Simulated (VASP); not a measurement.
# ScGa3Cu (I4mm) in VASP: single point with PBE

Aim: the single point of ScGa3Cu with PBE.

All numbers are computed with VASP 6.6.1; they aren't measurements. Logs are shortened: lines on timing, memory, paths and dates and some standing lists are left out, and cuts for length are marked.

## Step 1: The cell of the first run

Symmetry: I4mm, No. 107, tetragonal system. Conventional cell: a = 4.029 Å, b = 4.029 Å, c = 10.041 Å, α = 90.00°, β = 90.00°, γ = 90.00°. Sc (site symmetry 4mm) has 13 Ga at 3.01 to 4.06 Å and 5 Cu at 3.14 to 3.71 Å and 4 Sc at 4.03 Å within 4.1 Å. Cu (site symmetry 4mm) has 5 Ga at 2.27 to 2.35 Å within 3.0 Å. Ga (site symmetry 2mm) has 2 Cu at 2.35 Å and 6 Ga at 2.54 to 2.85 Å and 4 Sc at 3.22 Å within 3.3 Å. Ga (site symmetry 4mm) has 1 Cu at 2.27 Å and 4 Ga at 2.54 Å and 4 Sc at 3.01 Å within 3.1 Å.

## Step 2: Single point, PBE

File POSCAR:

```
ScGa3Cu
1.0
    0.0000000000      4.0294360000      0.0000000000
    4.0294360000      0.0000000000      0.0000000000
    2.0147180000      2.0147180000     -5.0205200000
Sc Cu Ga
1 1 3
Direct
    0.1486000000      0.1486000000      0.7028000000
    0.5180800000      0.5180800000      0.9638400000
    0.8984200000      0.3984200000      0.2031600000
    0.3984200000      0.8984200000      0.2031600000
    0.7444000000      0.7444000000      0.5112000000
```

File INCAR.step1:

```
SYSTEM = ScGa3Cu
PREC = Accurate
ENCUT = 520
EDIFF = 1E-7
ISMEAR = -1
SIGMA = 0.0513
LREAL = .FALSE.
LASPH = .TRUE.
NELM = 80
ALGO = Normal
ISIF = 2
LWAVE = .FALSE.
LCHARG = .TRUE.
LMAXMIX = 4
GGA = PE
NBANDS = 38
```

File KPOINTS.step1:

```
regular mesh
0
G
  9 9 9
  0 0 0
```

File INCAR.step2:

```
SYSTEM = ScGa3Cu
PREC = Accurate
ENCUT = 520
EDIFF = 1E-7
ISMEAR = -5
SIGMA = 0.0513
LREAL = .FALSE.
LASPH = .TRUE.
NELM = 80
ALGO = Normal
ISIF = 2
LWAVE = .FALSE.
LCHARG = .FALSE.
LMAXMIX = 4
GGA = PE
LORBIT = 10
NBANDS = 38
NEDOS = 2001
ICHARG = 11
```

File KPOINTS.step2:

```
regular mesh
0
G
  14 14 14
  0 0 0
```

Potentials or basis: VASP PAW PBE potentials, release 64 (Sc_sv, Cu, Ga_d).

On the command line:

```sh
cat potpaw_PBE.64/Sc_sv/POTCAR potpaw_PBE.64/Cu/POTCAR potpaw_PBE.64/Ga_d/POTCAR > POTCAR
cp INCAR.step1 INCAR
cp KPOINTS.step1 KPOINTS
mpirun -np 1 vasp_std > vasp.out
cp INCAR.step2 INCAR
cp KPOINTS.step2 KPOINTS
mpirun -np 1 vasp_std > vasp.out
```

OUTCAR:

```text
SYSTEM = ScGa3Cu
   PREC = Accurate
   ENCUT = 520
   EDIFF = 1E-7
   ISMEAR = -5
   LREAL = .FALSE.
   LASPH = .TRUE.
   NELM = 80
   ISIF = 2
   GGA = PE
   LORBIT = 10
   ICHARG = 11

 ion  position               nearest neighbor table
   1  0.149  0.149  0.703-   5 3.01   5 3.01   5 3.01   5 3.01
   2  0.518  0.518  0.964-   5 2.27   4 2.35   3 2.35   4 2.35   3 2.35
   3  0.898  0.398  0.203-   2 2.35   2 2.35   5 2.54   5 2.54   4 2.85   4 2.85   4 2.85   4 2.85

   4  0.398  0.898  0.203-   2 2.35   2 2.35   5 2.54   5 2.54   3 2.85   3 2.85   3 2.85   3 2.85

   5  0.744  0.744  0.511-   2 2.27   3 2.54   4 2.54   3 2.54   4 2.54   1 3.01   1 3.01   1 3.01
                             1 3.01

  LATTYP: Found a body centered tetragonal cell.
 ALAT       =     4.0294360000
 C/A-ratio  =     2.4919219464

  Lattice vectors:

 A1 = (  -2.0147180000,   2.0147180000,   5.0205200000)
 A2 = (   2.0147180000,  -2.0147180000,   5.0205200000)
 A3 = (   2.0147180000,   2.0147180000,  -5.0205200000)

Analysis of symmetry for initial positions (statically):
=====================================================================
 Subroutine PRICEL returns:
 Original cell was already a primitive cell.

 Routine SETGRP: Setting up the symmetry group for a
 body centered tetragonal supercell.

 Subroutine GETGRP returns: Found  8 space group operations
 (whereof  8 operations were pure point group operations)
 out of a pool of 16 trial point group operations.

The static configuration has the point symmetry C_4v.

Analysis of symmetry for dynamics (positions and initial velocities):
=====================================================================
 Subroutine PRICEL returns:
 Original cell was already a primitive cell.

 Routine SETGRP: Setting up the symmetry group for a
 body centered tetragonal supercell.

 Subroutine GETGRP returns: Found  8 space group operations
 (whereof  8 operations were pure point group operations)
 out of a pool of 16 trial point group operations.

The dynamic configuration has the point symmetry C_4v.

 Subroutine INISYM returns: Found  8 space group operations
 (whereof  8 operations are pure point group operations),
 and found     1 'primitive' translations

----------------------------------------------------------------------------------------

                                     Primitive cell

  volume of cell :      81.5149

  direct lattice vectors                    reciprocal lattice vectors
     0.000000000  4.029436000  0.000000000     0.000000000  0.248173690  0.099591277
     4.029436000  0.000000000  0.000000000     0.248173690  0.000000000  0.099591277
     2.014718000  2.014718000 -5.020520000     0.000000000  0.000000000 -0.199182555

  length of vectors
     4.029436000  4.029436000  5.772676876     0.267410925  0.267410925  0.199182555

  position of ions in fractional coordinates (direct lattice)
     0.148600000  0.148600000  0.702800000
     0.518080000  0.518080000  0.963840000
     0.898420000  0.398420000  0.203160000
     0.398420000  0.898420000  0.203160000
     0.744400000  0.744400000  0.511200000

  ion indices of the primitive-cell ions
   primitive index   ion index
                 1           1
                 2           2
                 3           3
                 4           4
                 5           5

----------------------------------------------------------------------------------------

 KPOINTS: regular mesh

Automatic generation of k-mesh.
 Grid dimensions read from file:
 generate k-points for:   14   14   14

 Generating k-lattice:

  Cartesian coordinates                     Fractional coordinates (reciprocal lattice)
     0.000000000  0.017726692  0.007113663     0.071428571  0.000000000  0.000000000
     0.017726692  0.000000000  0.007113663     0.000000000  0.071428571  0.000000000
     0.000000000  0.000000000 -0.014227325     0.000000000  0.000000000  0.071428571

  Length of vectors
     0.019100780  0.019100780  0.014227325

  Shift w.r.t. Gamma in fractional coordinates (k-lattice)
     0.000000000  0.000000000  0.000000000

 TETIRR: Found   7833 inequivalent tetrahedra from    16464

 Subroutine IBZKPT returns following result:
 ===========================================

 Found    244 irreducible k-points:

 Following reciprocal coordinates:
            Coordinates               Weight
  0.000000  0.000000  0.000000      1.000000
  0.071429  0.000000  0.000000      8.000000
  0.142857  0.000000 -0.000000      8.000000
  0.214286  0.000000 -0.000000      8.000000
  0.285714  0.000000  0.000000      8.000000
  0.357143  0.000000 -0.000000      8.000000
[... 16 lines left out ...]
  0.214286  0.142857  0.000000     16.000000
  0.285714  0.142857  0.000000     16.000000
 [... further k-points ...]
   k-points           NKPTS =    244   k-points in BZ     NKDIM =    244   number of bands    NBANDS=     38
   number of dos      NEDOS =   2001   number of ions     NIONS =      5
   total plane-waves  NPLWV =  43200
   dimension x,y,z NGX =    30 NGY =   30 NGZ =   48
   dimension x,y,z NGXF=    60 NGYF=   60 NGZF=   96
   ions per type =               1   1   3
   NGX,Y,Z   is equivalent  to a cutoff of  12.38, 12.38, 13.82 a.u.
   NGXF,Y,Z  is equivalent  to a cutoff of  24.75, 24.75, 27.65 a.u.
 SYSTEM =  ScGa3Cu
   PREC   = accura    normal or accurate (medium, high low for compatibility)
   ISTART =      0    job   : 0-new  1-cont  2-samecut
   ICHARG =     11    charge: 1-file 2-atom 10-const
   ISPIN  =      1    spin polarized calculation?
   LNONCOLLINEAR =      F non collinear calculations
   LSORBIT =      F    spin-orbit coupling
   LASPH  =      T    aspherical Exc in radial PAW
   ENCUT  =  520.0 eV  38.22 Ry    6.18 a.u.   7.49  7.49 10.73*2*pi/ulx,y,z
   NELM   =     80;   NELMIN=  2; NELMDL=  0     # of ELM steps
   EDIFF  = 0.1E-06   stopping-criterion for ELM
   LREAL  =      F    real-space projection
   EDIFFG = 0.1E-05   stopping-criterion for IOM
   NSW    =      0    number of steps for IOM
   IBRION =     -1    ionic relax: 0-MD 1-quasi-New 2-CG
   NFREE  =      0    steps in history (QN), initial steepest desc. (CG)
   ISIF   =      2    stress and relaxation
   ISYM   =      2    0-nonsym 1-usesym 2-fastsym
   POTIM  = 0.5000    time-step for ionic-motion
   TEBEG  =    0.0;   TEEND  =   0.0 temperature during run
   PSTRESS=    0.0 pullay stress
   NELECT =      61.0000    total number of electrons
   NUPDOWN=      -1.0000    fix difference up-down
   EMIN   =  10.00;   EMAX   =-10.00  energy-range for DOS
   EFERMI =   0.00;   METHOD = LEGACY
   ISMEAR =    -5;   SIGMA  =   0.05  broadening in eV -4-tet -1-fermi 0-gaus
   EFERMI_NEDOS =   21; number of points for ismear=-14 and -15
   IALGO  =     38    algorithm
   IMIX   =      4    mixing-type and parameters
     AMIX     =   0.40;   BMIX     =  1.00
     AMIX_MAG =   1.60;   BMIX_MAG =  1.00
  volume/ion in A,a.u.               =      16.30       110.02
  Fermi-wavevector in a.u.,A,eV,Ry     =   1.486297  2.808695 30.056355  2.209080
  Thomas-Fermi vector in A             =   2.599601
   LORBIT       =     10    0 simple, 1 ext, 2 COOP (PROOUT), +10 PAW based schemes
   GGA     = PE    functional components
   LHFCALC =     F    Hartree Fock is set to
   AEXX    =    0.0000 exact exchange contribution
   IVDW    =     0    specifies the selected vdW correction
   LEPSILON=     F    determine dielectric tensor
   LRPA    =     F    only Hartree local field effects (RPA)
 non-spin polarized calculation
 Fermi weights with tetrahedron method with Bloechl corrections
  energy-cutoff  :      520.00
  volume of cell :       81.51
 maximum number of plane-waves:      2226
 NGX is ok and might be reduce to    30

 number of electron      61.0000008 magnetization

 Free energy of the ion-electron system (eV)
  ---------------------------------------------------
  ext. energy  EPLUGINS =         0.00000000
  ---------------------------------------------------
  free energy    TOTEN  =       -20.17850317 eV

  energy without entropy =      -20.17850317  energy(sigma->0) =      -20.17850317

 E-fermi :   6.6280     XC(G=0): -11.5296

 val. band max:        6.7644024417   @ k =  -0.1429  -0.1429   0.2857
 cond. band min:       6.6001399267   @ k =  -0.4286   0.0714   0.0000
 fundamental gap:     -0.1642625150
 Fermi energy:         6.6280026946

 k-point     1 :       0.0000    0.0000    0.0000
  band No.  band energies     occupation
      1     -43.4365      2.00000
      2     -22.1169      2.00000
      3     -22.0205      2.00000
      4     -22.0205      2.00000
      5      -8.7056      2.00000
      6      -8.6955      2.00000
[... 30 lines left out ...]
     37       9.3400      0.00000
     38       9.3400      0.00000

 k-point     2 :       0.0714    0.0000    0.0000
  band No.  band energies     occupation
      1     -43.4364      2.00000
      2     -22.1168      2.00000
      3     -22.0218      2.00000
      4     -22.0204      2.00000
      5      -8.7010      2.00000
      6      -8.6928      2.00000
[... 30 lines left out ...]
     37       9.3760      0.00000
     38       9.6859      0.00000

 k-point     3 :       0.1429    0.0000   -0.0000
  band No.  band energies     occupation
      1     -43.4362      2.00000
      2     -22.1164      2.00000
      3     -22.0255      2.00000
      4     -22.0201      2.00000
      5      -8.6877      2.00000
      6      -8.6845      2.00000
[... 30 lines left out ...]
     37       9.6620      0.00000
[... 781 lines left out ...]
 k-point    23 :       0.2143    0.1429    0.0000
  band No.  band energies     occupation
      1     -43.4358      2.00000
      2     -22.1157      2.00000
      3     -22.0303      2.00000
      4     -22.0245      2.00000
      5      -8.6865      2.00000
      6      -8.6353      2.00000
[... 30 lines left out ...]
     37      10.0453      0.00000
     38      10.6262      0.00000

 k-point    24 :       0.2857    0.1429    0.0000
  band No.  band energies     occupation
      1     -43.4355      2.00000
      2     -22.1152      2.00000
      3     -22.0361      2.00000
      4     -22.0240      2.00000
      5      -8.6735      2.00000
      6      -8.6160      2.00000
[... 30 lines left out ...]
     37       9.9849      0.00000
     38      10.7549      0.00000

 [... further k-points ...]

------------------------ aborting loop because EDIFF is reached ----------------------------------------

  FORCE on cell =-STRESS in cart. coord.  units (eV):
  Direction    XX          YY          ZZ          XY          YZ          ZX
  --------------------------------------------------------------------------------------
  -------------------------------------------------------------------------------------
  Total        2.3006170      2.3006170      3.9837857      0.0000000      0.0000000      0.0000000
  in kB       45.2186587     45.2186587     78.3013633      0.0000000      0.0000000      0.0000000
  external PRESSURE =      56.2462269 kB  Pullay stress =       0.0000000 kB

 VOLUME and BASIS-vectors are now :
 -----------------------------------------------------------------------------
  energy-cutoff  :      520.00
  volume of cell :       81.51
      direct lattice vectors                 reciprocal lattice vectors
     0.000000000  4.029436000  0.000000000     0.000000000  0.248173690  0.099591277
     4.029436000  0.000000000  0.000000000     0.248173690  0.000000000  0.099591277
     2.014718000  2.014718000 -5.020520000     0.000000000  0.000000000 -0.199182555

 POSITION                                       TOTAL-FORCE (eV/Angst)
 -----------------------------------------------------------------------------------
      2.01472      2.01472     -3.52842         0.000000      0.000000      0.107239
      4.02944      4.02944     -4.83898         0.000000      0.000000      0.555200
      2.01472      4.02944     -1.01997         0.000000      0.000000     -0.021572
      4.02944      2.01472     -1.01997         0.000000      0.000000     -0.021572
      4.02944      4.02944     -2.56649         0.000000      0.000000     -0.619294
 -----------------------------------------------------------------------------------
    total drift:                                0.000298      0.000298      0.000841

  FREE ENERGIE OF THE ION-ELECTRON SYSTEM (eV)
  ---------------------------------------------------
  free  energy   TOTEN  =       -20.1785031722 eV

  energy  without entropy=      -20.1785031722  energy(sigma->0) =      -20.17850317

 total charge

# of ion       s       p       d       tot
------------------------------------------
    1        2.139   6.078   1.053   9.270
    2        0.511   0.529   9.149  10.189
    3        0.901   0.860   9.992  11.754
    4        0.901   0.860   9.992  11.754
    5        0.938   0.911   9.981  11.830
--------------------------------------------------
tot          5.390   9.238  40.167  54.796
```

It took 7.6 min on 1 thread of AMD EPYC 9R45 (Zen 5), shared host; peak memory 0.71 GiB.

Results:

* Valence electrons inside the program's atomic spheres: Sc 9.27; Cu 10.19; Ga 11.75, 11.83 (each value once)
